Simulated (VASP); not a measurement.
# Fe (Pm-3m) in VASP: notebook

Fe is run at these levels: PBEsol; tasks: single point.

Program: VASP 6.6.1. These are calculated values, not measurements. Logs are shortened: lines on timing, memory, paths and dates and some standing lists are left out, and cuts for length are marked.

## 1. The cell of the first run

It takes space group Pm-3m (No. 221, cubic). Conventional cell: a = 2.237 Å, b = 2.237 Å, c = 2.237 Å, α = 90.00°, β = 90.00°, γ = 90.00°. Fe (site symmetry m-3m) has 6 Fe at 2.24 Å within 3.0 Å.

## 2. Single point, PBEsol

Input file INCAR:

```
PREC = Accurate ; ENCUT = 520
EDIFF = 1E-6 ; ISMEAR = -1
SIGMA = 0.1 ; LREAL = F
LASPH = T ; NELM = 100
ALGO = Normal ; ISIF = 2
LWAVE = F ; LCHARG = F
GGA = PS ; NBANDS = 10
```

Input file KPOINTS:

```
regular mesh
0
Gamma
  13 13 13
```

Input file POSCAR:

```
Fe
1.0
    2.2366748955      0.0000000000      0.0000000000
    0.0000000000      2.2366748955      0.0000000000
    0.0000000000      0.0000000000      2.2366748955
Fe
1
Direct
    0.0000000000      0.0000000000      0.0000000000
```

Potentials or basis: VASP PAW PBE potentials, release 64 (Fe).

Started as:

```
> cat potpaw_PBE.64/Fe/POTCAR > POTCAR
> mpirun -np 1 vasp_std > vasp.out
```

OUTCAR:

```text
PREC = Accurate
   ENCUT = 520
   EDIFF = 1E-6
   ISMEAR = -1
   LREAL = F
   LASPH = T
   NELM = 100
   ISIF = 2
   GGA = PS

 ion  position               nearest neighbor table
   1  0.000  0.000  0.000-

  LATTYP: Found a simple cubic cell.
 ALAT       =     2.2366748955

  Lattice vectors:

 A1 = (   2.2366748955,   0.0000000000,   0.0000000000)
 A2 = (   0.0000000000,   2.2366748955,   0.0000000000)
 A3 = (   0.0000000000,   0.0000000000,   2.2366748955)

Analysis of symmetry for initial positions (statically):
=====================================================================
 Subroutine PRICEL returns:
 Original cell was already a primitive cell.

 Routine SETGRP: Setting up the symmetry group for a
 simple cubic supercell.

 Subroutine GETGRP returns: Found 48 space group operations
 (whereof 48 operations were pure point group operations)
 out of a pool of 48 trial point group operations.

The static configuration has the point symmetry O_h .

Analysis of symmetry for dynamics (positions and initial velocities):
=====================================================================
 Subroutine PRICEL returns:
 Original cell was already a primitive cell.

 Routine SETGRP: Setting up the symmetry group for a
 simple cubic supercell.

 Subroutine GETGRP returns: Found 48 space group operations
 (whereof 48 operations were pure point group operations)
 out of a pool of 48 trial point group operations.

The dynamic configuration has the point symmetry O_h .

 Subroutine INISYM returns: Found 48 space group operations
 (whereof 48 operations are pure point group operations),
 and found     1 'primitive' translations

----------------------------------------------------------------------------------------

                                     Primitive cell

  volume of cell :      11.1894

  direct lattice vectors                    reciprocal lattice vectors
     2.236674896  0.000000000  0.000000000     0.447092245  0.000000000  0.000000000
     0.000000000  2.236674896  0.000000000     0.000000000  0.447092245  0.000000000
     0.000000000  0.000000000  2.236674896     0.000000000  0.000000000  0.447092245

  length of vectors
     2.236674896  2.236674896  2.236674896     0.447092245  0.447092245  0.447092245

  position of ions in fractional coordinates (direct lattice)
     0.000000000  0.000000000  0.000000000

  ion indices of the primitive-cell ions
   primitive index   ion index
                 1           1

----------------------------------------------------------------------------------------

 KPOINTS: regular mesh

Automatic generation of k-mesh.
 Grid dimensions read from file:
 generate k-points for:   13   13   13

 Generating k-lattice:

  Cartesian coordinates                     Fractional coordinates (reciprocal lattice)
     0.034391711  0.000000000  0.000000000     0.076923077  0.000000000  0.000000000
     0.000000000  0.034391711  0.000000000     0.000000000  0.076923077  0.000000000
     0.000000000  0.000000000  0.034391711     0.000000000  0.000000000  0.076923077

  Length of vectors
     0.034391711  0.034391711  0.034391711

  Shift w.r.t. Gamma in fractional coordinates (k-lattice)
     0.000000000  0.000000000  0.000000000

 Subroutine IBZKPT returns following result:
 ===========================================

 Found     84 irreducible k-points:

 Following reciprocal coordinates:
            Coordinates               Weight
  0.000000  0.000000  0.000000      1.000000
  0.076923  0.000000  0.000000      6.000000
  0.153846  0.000000  0.000000      6.000000
  0.230769  0.000000  0.000000      6.000000
  0.307692  0.000000  0.000000      6.000000
  0.384615  0.000000  0.000000      6.000000
[... 16 lines left out ...]
  0.307692  0.307692  0.000000     12.000000
  0.384615  0.307692  0.000000     24.000000
 [... further k-points ...]
   k-points           NKPTS =     84   k-points in BZ     NKDIM =     84   number of bands    NBANDS=     10
   number of dos      NEDOS =    301   number of ions     NIONS =      1
   total plane-waves  NPLWV =   5832
   dimension x,y,z NGX =    18 NGY =   18 NGZ =   18
   dimension x,y,z NGXF=    36 NGYF=   36 NGZF=   36
   ions per type =               1
   NGX,Y,Z   is equivalent  to a cutoff of  13.38, 13.38, 13.38 a.u.
   NGXF,Y,Z  is equivalent  to a cutoff of  26.76, 26.76, 26.76 a.u.
 SYSTEM =  unknown system
   PREC   = accura    normal or accurate (medium, high low for compatibility)
   ISTART =      0    job   : 0-new  1-cont  2-samecut
   ICHARG =      2    charge: 1-file 2-atom 10-const
   ISPIN  =      1    spin polarized calculation?
   LNONCOLLINEAR =      F non collinear calculations
   LSORBIT =      F    spin-orbit coupling
   LASPH  =      T    aspherical Exc in radial PAW
   ENCUT  =  520.0 eV  38.22 Ry    6.18 a.u.   4.16  4.16  4.16*2*pi/ulx,y,z
   NELM   =    100;   NELMIN=  2; NELMDL= -5     # of ELM steps
   EDIFF  = 0.1E-05   stopping-criterion for ELM
   LREAL  =      F    real-space projection
   EDIFFG = 0.1E-04   stopping-criterion for IOM
   NSW    =      0    number of steps for IOM
   IBRION =     -1    ionic relax: 0-MD 1-quasi-New 2-CG
   NFREE  =      0    steps in history (QN), initial steepest desc. (CG)
   ISIF   =      2    stress and relaxation
   ISYM   =      2    0-nonsym 1-usesym 2-fastsym
   POTIM  = 0.5000    time-step for ionic-motion
   TEBEG  =    0.0;   TEEND  =   0.0 temperature during run
   PSTRESS=    0.0 pullay stress
   NELECT =       8.0000    total number of electrons
   NUPDOWN=      -1.0000    fix difference up-down
   EMIN   =  10.00;   EMAX   =-10.00  energy-range for DOS
   EFERMI =   0.00;   METHOD = LEGACY
   ISMEAR =    -1;   SIGMA  =   0.10  broadening in eV -4-tet -1-fermi 0-gaus
   EFERMI_NEDOS =   21; number of points for ismear=-14 and -15
   IALGO  =     38    algorithm
   IMIX   =      4    mixing-type and parameters
     AMIX     =   0.40;   BMIX     =  1.00
     AMIX_MAG =   1.60;   BMIX_MAG =  1.00
  volume/ion in A,a.u.               =      11.19        75.51
  Fermi-wavevector in a.u.,A,eV,Ry     =   1.463868  2.766310 29.156060  2.142910
  Thomas-Fermi vector in A             =   2.579912
   LORBIT       =      0    0 simple, 1 ext, 2 COOP (PROOUT), +10 PAW based schemes
   GGA     = PS    functional components
   LHFCALC =     F    Hartree Fock is set to
   AEXX    =    0.0000 exact exchange contribution
   IVDW    =     0    specifies the selected vdW correction
   LEPSILON=     F    determine dielectric tensor
   LRPA    =     F    only Hartree local field effects (RPA)
 non-spin polarized calculation
  energy-cutoff  :      520.00
  volume of cell :       11.19
 maximum number of plane-waves:       312
 NGX is ok and might be reduce to    18
   NGX =  9   NGY =  9   NGZ =  9

 number of electron       8.0000011 magnetization

 Free energy of the ion-electron system (eV)
  ---------------------------------------------------
  ext. energy  EPLUGINS =         0.00000000
  ---------------------------------------------------
  free energy    TOTEN  =        -7.90145189 eV

  energy without entropy =       -7.82900618  energy(sigma->0) =       -7.86522904

 E-fermi :   6.0681     XC(G=0): -13.2946

 val. band max:        6.0542862728   @ k =   0.3077   0.0769   0.0769
 cond. band min:       6.0878460684   @ k =   0.3077   0.3077   0.0769
 fundamental gap:      0.0335597956
 Fermi energy:         6.0680995127

 k-point     1 :       0.0000    0.0000    0.0000
  band No.  band energies     occupation
      1      -2.5033      2.00000
      2       2.0501      2.00000
      3       2.0501      2.00000
      4       7.1022      0.00006
      5       7.1022      0.00006
      6       7.1022      0.00006
      7      27.2589      0.00000
      8      27.2589      0.00000
      9      27.2589      0.00000
     10      31.4839      0.00000

 k-point     2 :       0.0769    0.0000    0.0000
  band No.  band energies     occupation
      1      -2.3057      2.00000
      2       2.0872      2.00000
      3       2.1725      2.00000
      4       6.9934      0.00019
      5       6.9934      0.00019
      6       7.1108      0.00006
      7      25.1593      0.00000
      8      27.5406      0.00000
      9      27.5406      0.00000
     10      31.4436      0.00000

 k-point     3 :       0.1538    0.0000    0.0000
  band No.  band energies     occupation
      1      -1.7353      2.00000
      2       2.1910      2.00000
      3       2.5236      2.00000
      4       6.7005      0.00358
      5       6.7005      0.00358
      6       7.1346      0.00005
      7      21.8781      0.00000
      8      28.3548      0.00000
      9      28.3548      0.00000
     10      31.3233      0.00000

 k-point     4 :       0.2308    0.0000    0.0000
  band No.  band energies     occupation
      1      -0.8601      2.00000
      2       2.3406      2.00000
      3       3.0528      2.00000
      4       6.3074      0.16746
      5       6.3074      0.16746
      6       7.1684      0.00003
      7      18.7112      0.00000
      8      29.6257      0.00000
      9      29.6257      0.00000
     10      31.1292      0.00000
[... 222 lines left out ...]
 k-point    22 :       0.4615    0.2308    0.0000
  band No.  band energies     occupation
      1       2.2287      2.00000
      2       2.8340      2.00000
      3       4.4216      2.00000
      4       5.5822      1.98460
      5       6.5629      0.01410
      6       8.3067      0.00000
      7      12.5102      0.00000
      8      24.4552      0.00000
      9      28.1097      0.00000
     10      34.0545      0.00000

 k-point    23 :       0.3077    0.3077    0.0000
  band No.  band energies     occupation
      1       1.5550      2.00000
      2       2.9154      2.00000
      3       5.1214      1.99985
      4       6.0511      1.08485
      5       6.1846      0.47549
      6       6.5122      0.02330
      7      16.5015      0.00000
      8      20.4883      0.00000
      9      29.5950      0.00000
     10      34.2517      0.00000

 k-point    24 :       0.3846    0.3077    0.0000
  band No.  band energies     occupation
      1       1.6503      2.00000
      2       2.9690      2.00000
      3       5.5923      1.98298
      4       5.8212      1.84393
      5       6.1843      0.47648
      6       7.7888      0.00000
      7      14.6497      0.00000
      8      20.9260      0.00000
      9      27.1840      0.00000
     10      34.8650      0.00000

 [... further k-points ...]
[... 5 lines left out ...]
  --------------------------------------------------------------------------------------
  -------------------------------------------------------------------------------------
  Total       -0.0483200     -0.0483200     -0.0483200      0.0000000      0.0000000      0.0000000
  in kB       -6.9187772     -6.9187772     -6.9187772      0.0000000      0.0000000      0.0000000
  external PRESSURE =      -6.9187772 kB  Pullay stress =       0.0000000 kB

 VOLUME and BASIS-vectors are now :
 -----------------------------------------------------------------------------
  energy-cutoff  :      520.00
  volume of cell :       11.19
      direct lattice vectors                 reciprocal lattice vectors
     2.236674896  0.000000000  0.000000000     0.447092245  0.000000000  0.000000000
     0.000000000  2.236674896  0.000000000     0.000000000  0.447092245  0.000000000
     0.000000000  0.000000000  2.236674896     0.000000000  0.000000000  0.447092245

 POSITION                                       TOTAL-FORCE (eV/Angst)
 -----------------------------------------------------------------------------------
      0.00000      0.00000      0.00000         0.000000      0.000000      0.000000
 -----------------------------------------------------------------------------------
    total drift:                                0.000000      0.000000      0.000000

  FREE ENERGIE OF THE ION-ELECTRON SYSTEM (eV)
  ---------------------------------------------------
  free  energy   TOTEN  =        -7.9014518936 eV

  energy  without entropy=       -7.8290061795  energy(sigma->0) =       -7.86522904
```

Run time: 5.4 s. Hardware: 1 thread of Intel Xeon 6975P-C, shared host; peak memory 0.12 GiB.

What came out:

```yaml
Free_energy: -7.9015 eV
Pressure: -0.7 GPa
Band_gap_on_the_k_mesh: zero (band 4 reaches 8.21 eV, above the bottom of band 5 at 5.43 eV)
```

Levels at points of the mesh, in eV from the Fermi level:
| k point | band 2 | band 3 | band 4 | band 5 | band 6 | band 7 |
| --- | --- | --- | --- | --- | --- | --- |
| (0.00, 0.00, 0.00) | -4.02 | -4.02 | 1.03 | 1.03 | 1.03 | 21.19 |

Caveat: the PAW data sets were made with another functional, which shifts forces and pressure a little; the run has no spin polarisation. Spin polarisation is off, so any magnetic state and its effect on volume and gap are missing.

## 3. Single point, PBEsol (volume scaled by 0.88)

Input file INCAR:

```
PREC = Accurate
ENCUT = 520
EDIFF = 1E-6
ISMEAR = -1
SIGMA = 0.1
LREAL = False
LASPH = True
NELM = 60
ALGO = Normal
ISIF = 2
LWAVE = False
LCHARG = False
GGA = PS
NBANDS = 10
```

Input file KPOINTS:

```
regular mesh
0
Gamma
  16 16 16
```

Input file POSCAR:

```
Fe
1.0
    2.1433697016      0.0000000000      0.0000000000
    0.0000000000      2.1433697016      0.0000000000
    0.0000000000      0.0000000000      2.1433697016
Fe
1
Direct
    0.0000000000      0.0000000000      0.0000000000
```

Potentials or basis: VASP PAW PBE potentials, release 64 (Fe).

Started as:

```
> cat potpaw_PBE.64/Fe/POTCAR > POTCAR
> mpirun -np 1 vasp_std > vasp.out
```

Run time: 5.2 s. Hardware: 1 thread of Intel Xeon 6975P-C, shared host; peak memory 0.13 GiB.

It converged, with:

* Free energy: -7.7644 eV
* Pressure: 38.1 GPa
* Band gap on the k mesh: zero (band 4 reaches 10.30 eV, above the bottom of band 5 at 6.69 eV)

Levels at points of the mesh, in eV from the Fermi level:
| k point | band 2 | band 3 | band 4 | band 5 | band 6 | band 7 |
| --- | --- | --- | --- | --- | --- | --- |
| (0.00, 0.00, 0.00) | -4.79 | -4.79 | 1.24 | 1.24 | 1.24 | 22.93 |
| (0.50, 0.00, 0.00) | -3.97 | -1.59 | -0.82 | -0.82 | 1.43 | 7.10 |
| (0.50, 0.50, 0.00) | -3.13 | -0.38 | -0.38 | 2.63 | 6.57 | 6.57 |
| (0.50, 0.50, 0.50) | -4.49 | -4.49 | 2.74 | 2.74 | 13.12 | 15.84 |

Caveat: the PAW data sets were made with another functional, which shifts forces and pressure a little; the run has no spin polarisation. Spin polarisation is off, so any magnetic state and its effect on volume and gap are missing.

## 4. Single point, PBEsol (volume scaled by 0.92)

Input file INCAR:

```
ALGO = Normal
EDIFF = 1E-6
ENCUT = 520
GGA = PS
ISIF = 2
ISMEAR = -1
LASPH = T
LCHARG = T
LELF = T
LREAL = F
LVHAR = T
LWAVE = F
NBANDS = 10
NELM = 60
PREC = Accurate
SIGMA = 0.1
```

Input file KPOINTS:

```
k-points
0
Gamma
  16 16 16
```

Input file POSCAR:

```
Fe
1.0
    2.1753650113      0.0000000000      0.0000000000
    0.0000000000      2.1753650113      0.0000000000
    0.0000000000      0.0000000000      2.1753650113
Fe
1
Direct
    0.0000000000      0.0000000000      0.0000000000
```

Potentials or basis: VASP PAW PBE potentials, release 64 (Fe).

Started as:

```
> cat potpaw_PBE.64/Fe/POTCAR > POTCAR
> mpirun -np 1 vasp_std > vasp.out
```

OUTCAR:

```text
EDIFF = 1E-6
   ENCUT = 520
   GGA = PS
   ISIF = 2
   ISMEAR = -1
   LASPH = T
   LREAL = F
   NELM = 60
   PREC = Accurate

 ion  position               nearest neighbor table
   1  0.000  0.000  0.000-

  LATTYP: Found a simple cubic cell.
 ALAT       =     2.1753650113

  Lattice vectors:

 A1 = (   2.1753650113,   0.0000000000,   0.0000000000)
 A2 = (   0.0000000000,   2.1753650113,   0.0000000000)
 A3 = (   0.0000000000,   0.0000000000,   2.1753650113)

Analysis of symmetry for initial positions (statically):
[... 479 lines left out ...]
      2       3.7398      2.00000
      3       4.0444      2.00000
      4       6.3153      1.99823
      5       7.9066      0.00028
      6       8.0896      0.00004
      7      13.7477      0.00000
      8      30.1857      0.00000
      9      34.7819      0.00000
     10      35.2501      0.00000

 [... further k-points ...]
[... 5 lines left out ...]
  --------------------------------------------------------------------------------------
  -------------------------------------------------------------------------------------
  Total        1.4262616      1.4262616      1.4262616      0.0000000      0.0000000      0.0000000
  in kB      221.9797415    221.9797415    221.9797415      0.0000000      0.0000000      0.0000000
  external PRESSURE =     221.9797415 kB  Pullay stress =       0.0000000 kB

 VOLUME and BASIS-vectors are now :
 -----------------------------------------------------------------------------
  energy-cutoff  :      520.00
  volume of cell :       10.29
      direct lattice vectors                 reciprocal lattice vectors
     2.175365011  0.000000000  0.000000000     0.459692969  0.000000000  0.000000000
     0.000000000  2.175365011  0.000000000     0.000000000  0.459692969  0.000000000
     0.000000000  0.000000000  2.175365011     0.000000000  0.000000000  0.459692969

 POSITION                                       TOTAL-FORCE (eV/Angst)
 -----------------------------------------------------------------------------------
      0.00000      0.00000      0.00000         0.000000      0.000000      0.000000
 -----------------------------------------------------------------------------------
    total drift:                               -0.000000     -0.000000      0.000000

  FREE ENERGIE OF THE ION-ELECTRON SYSTEM (eV)
  ---------------------------------------------------
  free  energy   TOTEN  =        -7.8477694212 eV

  energy  without entropy=       -7.7846488560  energy(sigma->0) =       -7.81620914
```

OSZICAR:

```text
N       E                     dE             d eps       ncg     rms          rms(c)
DAV:   1     0.173216038558E+02    0.17322E+02   -0.44112E+03  3500   0.107E+03
DAV:   2    -0.837074920953E+01   -0.25692E+02   -0.24428E+02  3324   0.132E+02
DAV:   3    -0.888040445108E+01   -0.50966E+00   -0.50236E+00  3758   0.233E+01
DAV:   4    -0.888249436776E+01   -0.20899E-02   -0.20895E-02  3636   0.138E+00
DAV:   5    -0.888250844986E+01   -0.14082E-04   -0.14081E-04  3696   0.108E-01    0.118E+01
DAV:   6    -0.792591077585E+01    0.95660E+00   -0.78830E+00  3588   0.433E+01    0.157E+00
DAV:   7    -0.786286946997E+01    0.63041E-01   -0.33928E-01  3624   0.934E+00    0.128E+00
DAV:   8    -0.784906131678E+01    0.13808E-01   -0.88825E-03  4772   0.658E-01    0.372E-01
DAV:   9    -0.784779193173E+01    0.12694E-02   -0.10195E-03  4194   0.267E-01    0.519E-02
DAV:  10    -0.784777214442E+01    0.19787E-04   -0.13852E-05  3968   0.325E-02    0.855E-03
DAV:  11    -0.784776942288E+01    0.27215E-05   -0.34459E-07  2002   0.727E-03    0.736E-04
DAV:  12    -0.784776942116E+01    0.17203E-08   -0.11656E-08  1750   0.996E-04
   1 F= -.78477694E+01 E0= -.78162091E+01  d E =-.631206E-01
```

It took 5 s on 1 thread of Intel Xeon 6975P-C, shared host; peak memory 0.12 GiB.

What came out:

| Property | Result |
| --- | --- |
| Free energy | -7.8478 eV |
| Pressure | 22.2 GPa |
| Band gap on the k mesh | zero (band 4 reaches 9.59 eV, above the bottom of band 5 at 6.21 eV) |

Caveat: the PAW data sets were made with another functional, which shifts forces and pressure a little; the run has no spin polarisation. Spin polarisation is off, so any magnetic state and its effect on volume and gap are missing.

## 5. Overview

| cell | k mesh | gap on the mesh (eV) | pressure (GPa) |
| --- | --- | --- | --- |
| a = 2.237 Å, 1 atom | 13 × 13 × 13 | none | -0.7 |
| a = 2.143 Å, 1 atom | 16 × 16 × 16 | none | 38.1 |
| a = 2.175 Å, 1 atom | 16 × 16 × 16 | none | 22.2 |

Alike in all rows: task single point; level PBEsol; potentials or basis VASP PAW PBE potentials, release 64 (Fe); no spin polarisation; cutoff (eV) 520; smearing fermi-dirac 0.1 eV.

Caveats: the PAW data sets were made with another functional, which shifts forces and pressure a little; the run has no spin polarisation.

Total energies depend on the potentials used, so only differences within one code and one set of settings carry meaning.
